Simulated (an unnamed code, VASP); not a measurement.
# O in VASP and in the unnamed code

Contents of INCAR:

```
ALGO = Normal ; EDIFF = 1E-6
ENCUT = 520 ; GGA = PE
ISIF = 2 ; ISMEAR = -1
ISPIN = 2 ; LASPH = T
LCHARG = F ; LORBIT = 11
LREAL = F ; LWAVE = F
MAGMOM = 0.6 -0.6 -0.6 0.6 ; NBANDS = 24
NELM = 150 ; PREC = Accurate
SIGMA = 0.05
```

The input KPOINTS:

```
k-points
0
Gamma
  8 7 5
```

POSCAR

```
O
1.0
    2.8514028533     -1.6624159400      0.0000000000
    0.4569114499     -1.6624159400      3.6470501824
   -2.8514028533     -4.9872478200      0.0000000000
O
4
Direct
    0.8826067250      0.1555740200      0.9872730850
    0.3826067250      0.1555740200      0.4872730850
    0.6173932750      0.8444259800      0.5127269150
    0.1173932750      0.8444259800      0.0127269150
```

Input for the unnamed code:

```yaml
crystal:
  lattice:
    - [2.8514028533, -1.66241594, 0.0]
    - [0.4569114499, -1.66241594, 3.6470501824]
    - [-2.8514028533, -4.98724782, 0.0]
  atoms:
    - { symbol: O, position: [0.882606725, 0.15557402, 0.987273085], spin: 0.6 }
    - { symbol: O, position: [0.382606725, 0.15557402, 0.487273085], spin: -0.6 }
    - { symbol: O, position: [0.617393275, 0.84442598, 0.512726915], spin: -0.6 }
    - { symbol: O, position: [0.117393275, 0.84442598, 0.012726915], spin: 0.6 }
magnetization:
  spin_polarized: true
kpoints:
  mp_grid: { grid: [8, 7, 5] }
scf:
  occupations: { method: fermi_dirac, width: 0.05 }
  lower_state_search: "off"
hamiltonian:
  xc: pbe
  pseudopotentials: { kind: all_electron, lapw: { basis_error: 0.001 } }
output:
  forces: true
  stress: true
  eigenvalues: true
  populations: true
```

Alike in both runs: task single point; functional PBE; k mesh 8 × 7 × 5; occupations fermi-dirac, width 0.05 eV; collinear spin.

|  | VASP | unnamed code |
| --- | --- | --- |
| version | VASP 6.6.1 | unnamed code |
| potentials or method | VASP PAW PBE potentials, release 64 (O), cutoff 520 eV | all-electron LAPW, scalar-relativistic |

```csv
,VASP,unnamed code,unnamed code less VASP
pressure (GPa),2.0,0.2,-1.84
"traceless stress, the component that is largest in VASP (GPa)",2.15,-1.22,-3.371
rms of the force components (eV/Å),0.422,0.236,-0.1865
net moment per atom (μB),0.00,0.00,0.000
size of the moment on the site where the two differ most (μB),0.80,0.64,-0.164
```

Site moments also hang on the region over which each program counts them. Atom by atom the forces differ by 0.657 eV/Å (rms over components). The unnamed code ran all-electron here, and VASP with PAW potentials. The unnamed code's warnings: stability check not made.

Noted on VASP's run: the standard files for N, O and F lose accuracy on very short bonds.

How long it took:

|  | VASP | unnamed code |
| --- | --- | --- |
| wall time | not given | 112 s |
| run on | 1 core | 2 threads |
| processor | Intel Xeon 8259CL | Arm Neoverse V2 |
| launch command | `mpirun -np 1 vasp_std > vasp.out` | `dft run input.yaml --threads 2 --pin off --max-ram 6144MiB --backend cpu --events-out ev --progress --plain --runs-dir out` |

Each run was timed once on a host shared with other jobs, which can slow it. A time includes anything else that the run computed. The unnamed code was a development build.
